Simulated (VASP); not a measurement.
# Fe5Co in VASP: further runs

Runs on Fe5Co. Level: PBE. Tasks: single point.

Program: VASP 6.6.1. These are calculated values, not measurements. Logs are shortened: lines on timing, memory, paths and dates and some standing lists are left out, and cuts for length are marked.

**1. The cell of the first run**

The cell holds a disordered packing, 24 atoms: a = 6.589 Å, b = 6.467 Å, c = 6.520 Å, α = 91.41°, β = 87.97°, γ = 93.67°.

**2. Single point, PBE**

Input file INCAR:

```
SYSTEM = Fe5Co
ALGO = Normal
EDIFF = 1E-6
ENCUT = 400
GGA = PE
GGA_COMPAT = .False.
ISIF = 2
ISMEAR = -1
ISYM = -1
LASPH = .True.
LCHARG = .True.
LELF = .True.
LREAL = Auto
LVHAR = .True.
LWAVE = .False.
NBANDS = 116
NELM = 120
PREC = Accurate
SIGMA = 0.0905
```

Input file KPOINTS:

```
explicit points
1
Reciprocal
  0.25000000   0.25000000   0.25000000 1
```

Input file POSCAR:

```
Fe5Co
1.0
    6.5850490000     -0.2081250000      0.1148480000
   -0.2081250000      6.4634040000     -0.0780520000
    0.1148480000     -0.0780520000      6.5184220000
Fe Co
20 4
Direct
    0.0071316287      0.1930848657      0.3536645229
    0.8817204700      0.8564434413      0.1614550716
    0.5260697929      0.2975825280      0.4716320680
    0.7083979965      0.9867611797      0.4758215394
    0.3331428518      0.4858482393      0.8273471151
    0.5607252198      0.7651663620      0.0158662012
    0.2807694544      0.0294270790      0.0334258862
    0.3418134290      0.3417044725      0.1619450426
    0.6759663655      0.1413739170      0.1717731886
    0.8745256263     -0.0123764339      0.8040980586
    0.4933590447      0.6125543114      0.3294039247
    0.3587539690      0.9610645181      0.3368982297
    0.1768853431      0.6534000847      0.1439227555
    0.1928119402      0.4804394294      0.4658451375
    0.5304564446      0.1487008458      0.8098241471
    1.0416550060      0.6460013795      0.7921059277
    0.1928965313      0.1593300750      0.6868248558
    0.6656698625      0.6651747819      0.6820043823
    0.8659111467      0.4970072689      0.3108570215
    0.0442726242      0.3019891678      0.9746804113
    0.3457053417      0.7990838618      0.7083598648
    0.8368469583      0.3192607849      0.6569807452
    0.0163104622      0.8378877399      0.4985824161
    0.7166347343      0.4628453464      0.9506464815
```

Potentials or basis: VASP PAW PBE potentials, release 64 (Fe, Co).

Launch:

```bash
cat potpaw_PBE.64/Fe/POTCAR potpaw_PBE.64/Co/POTCAR > POTCAR
mpirun -np 1 vasp_std > vasp.out
```

OUTCAR:

```text
SYSTEM = Fe5Co
   EDIFF = 1E-6
   ENCUT = 400
   GGA = PE
   ISIF = 2
   ISMEAR = -1
   ISYM = -1
   LASPH = .True.
   LREAL = Auto
   NELM = 120
   PREC = Accurate

 ion  position               nearest neighbor table
   1  0.007  0.193  0.354-  19 2.26  14 2.28  22 2.39   4 2.43  23 2.51   9 2.52  17 2.55  20 2.59
                             2 2.59   8 2.63  12 2.84   7 2.93
   2  0.882  0.856  0.161-   9 2.35   6 2.38  23 2.41  13 2.41   4 2.47  10 2.50  19 2.54   1 2.59
                             7 2.89  16 2.93  24 3.02  11 3.10
   3  0.526  0.298  0.472-  11 2.28   9 2.39   4 2.41  22 2.41   8 2.42  15 2.43  12 2.53  14 2.56
                            17 2.68  19 2.70  18 2.83   5 2.89
   4  0.708  0.987  0.476-   9 2.26  23 2.31   3 2.41   1 2.43  10 2.44   2 2.47  12 2.50  18 2.50
                            22 2.54  15 2.66  11 2.88  21 2.99
   5  0.333  0.486  0.827-  21 2.18  16 2.26  20 2.37   8 2.40  17 2.42  13 2.53  14 2.56  18 2.57
                             6 2.59  15 2.61  24 2.69   3 2.89
   6  0.561  0.765  0.016-  24 2.29  11 2.31  18 2.35   2 2.38  21 2.52   5 2.59   7 2.59   9 2.69
                            13 2.70  12 2.76  10 2.79  15 2.87
   7  0.281  0.029  0.033-  12 2.13   8 2.19  15 2.27  20 2.47  17 2.53   6 2.59  13 2.60  21 2.60
                             9 2.83   2 2.89   1 2.93  10 3.11
   8  0.342  0.342  0.162-   7 2.19  11 2.24  20 2.34  13 2.36  14 2.36   5 2.40   3 2.42   9 2.63
                             1 2.63  12 2.75  24 2.86  15 2.87
   9  0.676  0.141  0.172-   4 2.26   2 2.35   3 2.39   1 2.52  12 2.55  24 2.55  15 2.58   8 2.63
                             6 2.69  19 2.70   7 2.83  20 2.85  10 2.88
  10  0.875  0.988  0.804-  23 2.38  22 2.40  17 2.42   4 2.44   2 2.50  20 2.51  16 2.53  18 2.55
                            15 2.55   6 2.79   9 2.88   7 3.11
  11  0.493  0.613  0.329-   8 2.24  14 2.27   3 2.28   6 2.31  12 2.47  13 2.48  18 2.61  19 2.61
                             4 2.88  21 2.89  24 3.00   2 3.10
  12  0.359  0.961  0.337-   7 2.13  11 2.47   4 2.50   3 2.53   9 2.55  23 2.55  13 2.58  21 2.66
                             8 2.75   6 2.76  17 2.81   1 2.84
  13  0.177  0.653  0.144-   8 2.36  14 2.41   2 2.41  19 2.46  11 2.48  16 2.49   5 2.53  12 2.58
                             7 2.60  20 2.61   6 2.70  23 2.78
  14  0.193  0.480  0.466-  11 2.27   1 2.28   8 2.36  13 2.41  19 2.42  17 2.56  16 2.56   5 2.56
                             3 2.56  23 2.65  21 2.73  22 2.77
  15  0.530  0.149  0.810-   7 2.27  17 2.40   3 2.43  22 2.43  24 2.48  10 2.55   9 2.58  21 2.58
                             5 2.61   4 2.66   8 2.87   6 2.87
  16  0.042  0.646  0.792-  21 2.23   5 2.26  23 2.32  13 2.49  10 2.53  20 2.55  14 2.56  24 2.58
                            22 2.59  18 2.62   2 2.93
  17  0.193  0.159  0.687-  20 2.29  15 2.40  10 2.42   5 2.42   7 2.53   1 2.55  14 2.56  21 2.61
                            23 2.62  22 2.64   3 2.68  12 2.81
  18  0.666  0.665  0.682-  24 2.26  21 2.33   6 2.35   4 2.50  10 2.55  22 2.57   5 2.57  11 2.61
                            16 2.62  23 2.75   3 2.83  19 2.93
  19  0.866  0.497  0.311-   1 2.26  14 2.42  13 2.46   2 2.54  22 2.55  24 2.58  11 2.61  23 2.65
                             9 2.70   3 2.70  20 2.77  18 2.93
  20  0.044  0.302  0.975-  17 2.29   8 2.34   5 2.37  24 2.47   7 2.47  10 2.51  22 2.53  16 2.55
[... 128 lines left out ...]
     AMIX     =   0.40;   BMIX     =  1.00
     AMIX_MAG =   1.60;   BMIX_MAG =  1.00
  volume/ion in A,a.u.               =      11.54        77.90
  Fermi-wavevector in a.u.,A,eV,Ry     =   1.458759  2.756655 28.952896  2.127978
  Thomas-Fermi vector in A             =   2.575406
   LORBIT       =      0    0 simple, 1 ext, 2 COOP (PROOUT), +10 PAW based schemes
   GGA     = PE    functional components
   LHFCALC =     F    Hartree Fock is set to
   AEXX    =    0.0000 exact exchange contribution
   IVDW    =     0    specifies the selected vdW correction
   LEPSILON=     F    determine dielectric tensor
   LRPA    =     F    only Hartree local field effects (RPA)
 non-spin polarized calculation
  energy-cutoff  :      400.00
  volume of cell :      277.03
 maximum number of plane-waves:      5035
 NGX is ok and might be reduce to    42
   NGX = 21   NGY = 21   NGZ = 21

 number of electron     196.0000000 magnetization

 Free energy of the ion-electron system (eV)
  ---------------------------------------------------
  ext. energy  EPLUGINS =         0.00000000
  ---------------------------------------------------
  free energy    TOTEN  =      -183.11373768 eV

  energy without entropy =     -181.78141402  energy(sigma->0) =     -182.44757585

 E-fermi :   6.2459     XC(G=0): -13.0264

 val. band max:        6.2138874736   @ k =   0.2500   0.2500   0.2500
 cond. band min:       6.2523963079   @ k =   0.2500   0.2500   0.2500
 fundamental gap:      0.0385088343
 Fermi energy:         6.2459321052

 k-point     1 :       0.2500    0.2500    0.2500
  band No.  band energies     occupation
      1      -1.2847      2.00000
      2       0.2039      2.00000
      3       0.3810      2.00000
      4       0.4242      2.00000
      5       1.4179      2.00000
      6       1.6150      2.00000
[... 102 lines left out ...]
    109       6.6783      0.01670
    110       6.7058      0.01234
 [bands above 110 left out]

------------------------ aborting loop because EDIFF is reached ----------------------------------------

  FORCE on cell =-STRESS in cart. coord.  units (eV):
  Direction    XX          YY          ZZ          XY          YZ          ZX
  --------------------------------------------------------------------------------------
  -------------------------------------------------------------------------------------
  Total      -30.9471104    -23.8855121    -26.7516151     -4.4155761     -5.8284731      4.0229123
  in kB     -178.9784580   -138.1386525   -154.7143742    -25.5368917    -33.7081918     23.2659733
  external PRESSURE =    -157.2771615 kB  Pullay stress =       0.0000000 kB

 VOLUME and BASIS-vectors are now :
 -----------------------------------------------------------------------------
  energy-cutoff  :      400.00
  volume of cell :      277.03
      direct lattice vectors                 reciprocal lattice vectors
     6.585049000 -0.208125000  0.114848000     0.152058621  0.004864718 -0.002620869
    -0.208125000  6.463404000 -0.078052000     0.004864718  0.154895245  0.001769014
     0.114848000 -0.078052000  6.518422000    -0.002620869  0.001769014  0.153478722

 POSITION                                       TOTAL-FORCE (eV/Angst)
 -----------------------------------------------------------------------------------
      0.04739      1.21890      2.29108         0.883251     -1.715076     -1.422061
      5.64647      5.33943      1.08685         0.370622     -0.733874     -0.476041
      3.45643      1.77710      3.11149        -0.497069     -0.089067      0.911520
      4.51411      6.19326      3.10595        -0.890090     -0.100889      0.958769
      2.18766      3.00632      5.39334         1.265129     -1.099895      0.093540
      3.53498      4.82764      0.10810        -0.905980      1.729871     -0.325554
[... 16 lines left out ...]
     -0.00972      5.37330      3.18645         0.912204     -0.685209     -0.090257
      4.73192      2.76821      6.24289        -0.279057     -0.319489      2.279294
 -----------------------------------------------------------------------------------
    total drift:                                0.000204     -0.000678     -0.008603

  FREE ENERGIE OF THE ION-ELECTRON SYSTEM (eV)
  ---------------------------------------------------
  free  energy   TOTEN  =      -183.1137376809 eV

  energy  without entropy=     -181.7814140171  energy(sigma->0) =     -182.44757585
```

OSZICAR:

```text
N       E                     dE             d eps       ncg     rms          rms(c)
DAV:   1     0.158496551527E+04    0.15850E+04   -0.67507E+04   232   0.181E+03
DAV:   2    -0.184481566369E+02   -0.16034E+04   -0.15684E+04   232   0.445E+02
DAV:   3    -0.183430413370E+03   -0.16498E+03   -0.14653E+03   264   0.178E+02
[... 34 lines left out ...]
DAV:  38    -0.183113732970E+03   -0.17257E-05   -0.16981E-05   152   0.553E-03    0.361E-03
DAV:  39    -0.183113734366E+03   -0.13959E-05   -0.14554E-05   152   0.609E-03    0.100E-03
DAV:  40    -0.183113735647E+03   -0.12813E-05   -0.12538E-05   128   0.273E-03    0.169E-03
DAV:  41    -0.183113736746E+03   -0.10986E-05   -0.10860E-05   128   0.344E-03    0.836E-04
DAV:  42    -0.183113737681E+03   -0.93508E-06   -0.93741E-06   128   0.164E-03
   1 F= -.18311374E+03 E0= -.18244758E+03  d E =-.133232E+01
```

stdout:

```text
POSCAR found type information on POSCAR FeCo
 POSCAR found :  2 types and      24 ions
 scaLAPACK will be used
 LDA part: xc-table for (Slater+PW92), standard interpolation
 POSCAR, INCAR and KPOINTS ok, starting setup
 FFT: planning ... GRIDC
 FFT: planning ... GRID_SOFT
 FFT: planning ... GRID
 WAVECAR not read
 entering main loop
```

It took 3.2 min on 1 thread of Intel Xeon 6975P-C (Granite Rapids), shared host; peak memory 0.29 GiB.

Results:

```yaml
Free_energy: -183.1137 eV
Pressure: -15.7 GPa
Largest_force: 2.831 eV/Å
```

Forces in eV/Å, atoms in the order of the input:
```
Fe   0.883 -1.715 -1.422
Fe   0.371 -0.734 -0.476
Fe  -0.497 -0.089  0.912
Fe  -0.890 -0.101  0.959
Fe   1.265 -1.100  0.094
Fe  -0.906  1.730 -0.326
Fe  -1.338 -1.764 -1.325
Fe   0.284 -0.567  0.120
Fe  -0.093  0.573 -0.983
Fe  -0.172 -0.390  1.006
Fe   1.722  2.083  0.206
Fe   0.347  0.359  1.335
Fe   0.371  0.351 -0.135
Fe  -0.280  0.695  1.374
Fe   0.334 -0.270 -0.013
Fe  -2.142 -0.738  0.921
Fe   0.128 -0.528 -1.204
Fe   0.917 -0.464 -1.507
Fe  -1.140  0.400  0.076
Fe  -1.377  0.469  0.816
Co   0.634  2.347 -1.451
Co   0.945  0.457 -1.166
Co   0.912 -0.685 -0.090
Co  -0.279 -0.319  2.279
```

Stress tensor (GPa, compression positive):
```
-17.90  -2.55   2.33
 -2.55 -13.81  -3.37
  2.33  -3.37 -15.47
```

Caveat: the atoms stand as in a frame of molecular dynamics; the run has no spin polarisation. Spin polarisation is off, so any magnetic state and its effect on volume and gap are missing.

**3. Single point, PBE**

Input file INCAR:

```
ALGO     = Normal         # electronic algorithm
EDIFF    = 1E-6           # SCF threshold, eV
ENCUT    = 400            # plane-wave cutoff, eV
GGA      = PE             # functional
GGA_COMPAT= F            
ISIF     = 2              # what is computed and relaxed
ISMEAR   = -1             # smearing method
ISYM     = -1           
LASPH    = T              # aspherical terms in the spheres
LCHARG   = F              # write CHGCAR
LREAL    = Auto         
LWAVE    = F              # write WAVECAR
NBANDS   = 116            # bands
NELM     = 120            # most SCF steps
PREC     = Accurate       # precision mode
SIGMA    = 0.0905         # smearing width, eV
```

KPOINTS is that of step 2.

Input file POSCAR:

```
Fe5Co
1.0
    6.5850490000     -0.2081250000      0.1148480000
   -0.2081250000      6.4634040000     -0.0780520000
    0.1148480000     -0.0780520000      6.5184220000
Fe Co
20 4
Direct
   -0.0098803485      0.1820244203      0.3236139219
    0.8437582307      0.8448544633      0.1920455035
    0.4760107722      0.3312407188      0.4995752216
    0.6899912808      1.0042631737      0.5353761433
    0.3896115888      0.4834338429      0.8471829327
    0.5673369193      0.8295863967     -0.0211648821
    0.2192972733     -0.0003584131     -0.0230207293
    0.3162033801      0.3181524242      0.1887949426
    0.6658488394      0.1394604071      0.1436242938
    0.8798125597     -0.0208284905      0.8438741128
    0.5298711875      0.6899053047      0.3164078427
    0.3539210376      0.9827085303      0.3508100953
    0.2027938987      0.6577210149      0.1400496879
    0.1652847045      0.4964062193      0.5060224515
    0.5484797819      0.1347457791      0.8351362295
    1.0185375697      0.6248903884      0.8360311655
    0.2049610243      0.1523860760      0.6647652874
    0.6699695149      0.6617777583      0.6378901855
    0.8096803516      0.4900329297      0.3149320313
   -0.0057110305      0.3353347520      0.9898732314
    0.3474959554      0.8596978567      0.6693866892
    0.8550040514      0.3435580649      0.6418522595
    0.0313447481      0.8443252521      0.5060035071
    0.7047418428      0.5030981853      0.9990573836
```

Potentials or basis: VASP PAW PBE potentials, release 64 (Fe, Co).

Launch:

```bash
cat potpaw_PBE.64/Fe/POTCAR potpaw_PBE.64/Co/POTCAR > POTCAR
mpirun -np 1 vasp_std > vasp.out
```

Run time: 3.2 min. Hardware: 1 thread of Intel Xeon 6975P-C (Granite Rapids), shared host; peak memory 0.3 GiB.

Results (log left out):

```yaml
Free_energy: -183.9791 eV
Pressure: -17.5 GPa
Largest_force: 3.603 eV/Å
```

Forces on the atoms (eV/Å):
```
Fe   0.539 -0.345  0.355
Fe   1.164 -0.570 -0.608
Fe   1.668  0.521 -0.301
Fe   0.223 -0.034 -1.714
Fe  -1.409  0.057 -0.526
Fe  -2.044 -1.300  0.109
Fe  -0.484  0.047  1.827
Fe   0.700  0.231 -0.927
Fe   0.608  1.242  1.743
Fe  -0.145  0.299 -0.148
Fe  -1.062 -0.858  0.376
Fe  -0.306  1.084 -1.129
Fe  -0.409  0.346  0.753
Fe   0.210  0.473 -0.563
Fe  -1.039  2.228 -1.474
Fe   0.525  2.196 -0.954
Fe  -1.343  1.696 -0.172
Fe   0.576 -0.353  0.894
Fe   1.810  0.019  1.195
Fe   1.284 -2.012  0.703
Co   1.379 -3.259  0.678
Co  -0.473 -1.185  0.451
Co  -0.768 -0.367  0.205
Co  -1.204 -0.156 -0.773
```

Stress tensor (GPa, compression positive):
```
-20.90  -3.08   4.43
 -3.08 -15.50  -4.61
  4.43  -4.61 -16.11
```

Levels at points of the mesh, in eV from the Fermi level:
```
           k point  band 94  band 95  band 96  band 97  band 98  band 99  band 100  band 101  band 102  band 103
(0.25, 0.25, 0.25)    -0.23    -0.19    -0.12    -0.08    -0.01     0.03      0.09      0.13      0.16      0.20
```

Caveat: the atoms stand as in a frame of molecular dynamics; the run has no spin polarisation.

[end of part 1 of 2]
